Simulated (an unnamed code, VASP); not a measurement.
Two plane-wave programs on Mo2W

The input INCAR:

```
  PREC = Accurate
  ENCUT = 520
  EDIFF = 1E-7
  ISMEAR = 0
  SIGMA = 0.2
  LREAL = F
  LASPH = T
  NELM = 100
  ALGO = Fast
  ISIF = 2
  LWAVE = F
  LCHARG = F
  GGA = PE
  NBANDS = 51
```

The input KPOINTS:

```
Automatic mesh
0
Gamma
  8 8 4
```

The input POSCAR:

```
Mo2W
1.0
   -3.1679922994      0.0000000000      0.0000000000
    1.5839961497      1.5839961497     -4.7538970086
    0.0000000000     -6.3359845987      0.0000000000
Mo W
4 2
Direct
    0.6666861868      0.3333723736      0.8333430934
    0.6666861868      0.3333723736      0.3333430934
    0.3333138132      0.6666276264      0.6666569066
    0.3333138132      0.6666276264      0.1666569066
    1.0000000000      0.0000000000      0.5000000000
    0.0000000000      0.0000000000      0.0000000000
```

Input for the unnamed code:

```yaml
crystal:
  lattice:
    - [-3.1679922994, 0.0, 0.0]
    - [1.5839961497, 1.5839961497, -4.7538970086]
    - [0.0, -6.3359845987, 0.0]
  atoms:
    - { symbol: Mo, position: [0.6666861868, 0.3333723736, 0.8333430934] }
    - { symbol: Mo, position: [0.6666861868, 0.3333723736, 0.3333430934] }
    - { symbol: Mo, position: [0.3333138132, 0.6666276264, 0.6666569066] }
    - { symbol: Mo, position: [0.3333138132, 0.6666276264, 0.1666569066] }
    - { symbol: W, position: [1.0, 0.0, 0.5] }
    - { symbol: W, position: [0.0, 0.0, 0.0] }
basis:
  ecutwfc: 420
kpoints:
  mp_grid: { grid: [8, 8, 4] }
hamiltonian:
  xc: pbe
scf:
  occupations: { method: gaussian, width: 0.2 }
  lower_state_search: "off"
output:
  forces: true
  stress: true
  eigenvalues: true
```

Alike in both runs: task single point; functional PBE; k mesh 8 × 8 × 4; occupations gaussian, width 0.2 eV; no spin polarisation.

```csv
,VASP,unnamed code
version,VASP 6.6.1,unnamed code
potentials or method,"VASP PAW PBE potentials, release 64 (Mo_sv, W_sv)","scalar-relativistic, plane waves, PAW"
plane-wave cutoff (eV),520,420
valence electrons in the cell,84,84
```

```tsv
	VASP	unnamed code	unnamed code less VASP
gap on the k mesh at the Fermi level (eV)	none	none	-
pressure (GPa)	0.8	0.3	-0.51
traceless stress, the component that is largest in VASP (GPa)	-0.64	-0.65	-0.007
rms of the force components (eV/Å)	0.005	0.009	+0.0037
```

Atom by atom the forces differ by 0.004 eV/Å (rms over components). A gap of «none» marks a metal or a gap that the smearing closes. With one functional, cell and mesh, what is left measures potentials, basis and numerics.

Neither program's run includes spin-orbit coupling.

Run times:

|  | unnamed code | VASP |
| --- | --- | --- |
| wall time | 27 s | not given |
| run on | 1 thread | 1 core |
| processor | Intel Xeon at 2.5 GHz (Skylake/Cascade Lake) | AMD EPYC 7R13 |
| launch command | `dft run input.yaml --threads 1 --pin off --max-ram 2560MiB --backend cpu --events-out ev --progress --plain --runs-dir out` | `mpirun -np 1 vasp_std > vasp.out` |

Each run was timed once on a host shared with other jobs, which can slow it. A time includes anything else that the run computed. The unnamed code was a development build.
